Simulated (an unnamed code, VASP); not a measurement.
Si3Ge2Pt in VASP and in the unnamed code

File INCAR:

```
  PREC = Accurate
  ENCUT = 600
  EDIFF = 1E-6
  ISMEAR = 0
  SIGMA = 0.1
  LREAL = F
  LASPH = T
  NELM = 60
  ALGO = Normal
  ISIF = 3
  LWAVE = F
  LCHARG = F
  GGA = PE
  IBRION = 2
  NSW = 90
  EDIFFG = -0.04
```

File KPOINTS:

```
regular mesh
0
Gamma
  6 6 2
```

POSCAR

```
Si3Ge2Pt
1.0
    3.5578969500      0.0000000000      0.0000000000
   -1.7789484700      3.0812291400      0.0000000000
    0.0000000000      0.0000000000      8.9528231400
Si Ge Pt
3 2 1
Direct
    0.0000000000      0.0000000000      0.8011945400
    0.0000000000      0.0000000000      0.1988054600
    0.0000000000      0.0000000000      0.0000000000
    0.3333333300      0.6666666700      0.5000000000
    0.6666666700      0.3333333300      0.5000000000
    0.0000000000      0.0000000000      0.5000000000
```

Input for the unnamed code:

```yaml
crystal:
  lattice:
    - [3.55789695, 0.0, 0.0]
    - [-1.77894847, 3.08122914, 0.0]
    - [0.0, 0.0, 8.95282314]
  atoms:
    - { symbol: Si, position: [0.0, 0.0, 0.80119454] }
    - { symbol: Si, position: [0.0, 0.0, 0.19880546] }
    - { symbol: Si, position: [0.0, 0.0, 0.0] }
    - { symbol: Ge, position: [0.33333333, 0.66666667, 0.5] }
    - { symbol: Ge, position: [0.66666667, 0.33333333, 0.5] }
    - { symbol: Pt, position: [0.0, 0.0, 0.5] }
basis:
  ecutwfc: 420
kpoints:
  mp_grid: { grid: [6, 6, 2] }
hamiltonian:
  xc: pbe
scf:
  occupations: { method: gaussian, width: 0.1 }
  lower_state_search: "off"
output:
  forces: true
  stress: true
  eigenvalues: true
relax:
  adjacent_minimum: "off"
  f_tol: 0.04
  max_steps: 70
  cell: { stress_tol: 0.4 }
```

Alike in both runs: task relaxation of cell and atoms; functional PBE; k mesh 6 × 6 × 2; occupations gaussian, width 0.1 eV; no spin polarisation.

|  | VASP | unnamed code |
| --- | --- | --- |
| version | VASP 6.6.1 | unnamed code |
| potentials or method | VASP PAW PBE potentials, release 64 (Si, Ge_d, Pt), cutoff 600 eV | scalar-relativistic, plane waves, PAW |
| valence electrons in the cell | 50 | 58 |

```tsv
	VASP	unnamed code	unnamed code less VASP
gap on the k mesh at the Fermi level, each at its own relaxed structure (eV)	none	none	-
relaxed volume (Å³/atom)	29.97	30.04	+0.074
relaxed cell length with the largest relative difference (Å)	9.230	9.240	+0.0107
```

A gap of «none» marks a metal or a gap that the smearing closes. VASP's potentials hold 50 valence electrons a cell and the unnamed code's 58, so a difference there can come from the potentials and not from the codes.

Spin-orbit coupling is off throughout. Noted on VASP's run: the volume moved by over 15 %.

Run times:

|  | VASP | unnamed code |
| --- | --- | --- |
| wall time | not given | 32 s |
| run on | 1 core | 1 thread |
| processor | AMD EPYC 7R43 (Zen 3) | Intel Xeon 6975P-C (Granite Rapids) |
| launch command | `mpirun -np 1 vasp_std > vasp.out` | `dft run input.yaml --threads 1 --pin off --max-ram 2560MiB --backend cpu --events-out ev --progress --plain --runs-dir out` |

Each run was timed once on a shared host, so it is rough. The unnamed code's time covers its whole relaxation, of 15 steps. The unnamed code was a development build. These times show the scale of the cost.
